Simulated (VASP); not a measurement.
## Te2Mo: single point with r2SCAN

Te2Mo, a slab with vacuum:

```
Mo Te
1.0
     3.47233    0.00000    0.00000
    -1.73616    3.00712    0.00000
     0.00000    0.00000   31.53418
Mo Te
1 2
Cartesian
  0.0000 2.0047 9.0000
  1.7362 1.0024 10.8220
  1.7362 1.0024 7.1780
```

This cell differs from its parent crystal: strain -2.5%.

| Property | Result |
| --- | --- |
| Program | VASP 6.6.1 |
| Task | single point |
| Functional | r2SCAN |
| Potentials or basis | VASP PAW PBE potentials, release 64 (Mo_sv, Te) |
| Cutoff | 520 eV |
| k mesh | 12 × 12 × 1 |
| Occupations | gaussian, width 0.01 eV |
| Spin | no spin polarisation |

```yaml
Largest_force: 0.030 eV/Å
Band_gap_on_the_k_mesh: 1.35 eV, direct
```

Forces on the atoms (eV/Å):
```
Mo   0.000  0.000  0.000
Te   0.000  0.000  0.030
Te   0.000  0.000 -0.030
```

Levels at points of the mesh, in eV from the valence-band top:
```
           k point  band 10  band 11  band 12  band 13  band 14  band 15  band 16  band 17
(0.00, 0.00, 0.00)    -1.69    -0.88    -0.88    -0.68     3.44     3.44     3.74     3.74
(0.50, 0.00, 0.00)    -2.45    -1.94    -0.86    -0.24     1.66     1.97     3.58     3.95
```

Wall time 8 min on 1 thread of Intel(R) Xeon(R) 6975P-C (Granite Rapids), on a shared host, peak memory 0.55 GiB.

Caveat: the cell differs from its parent crystal (strain -2.5%); the PAW data sets were made with another functional, which shifts forces and pressure a little; spin-orbit coupling is left out, which moves the levels of the heavy elements.
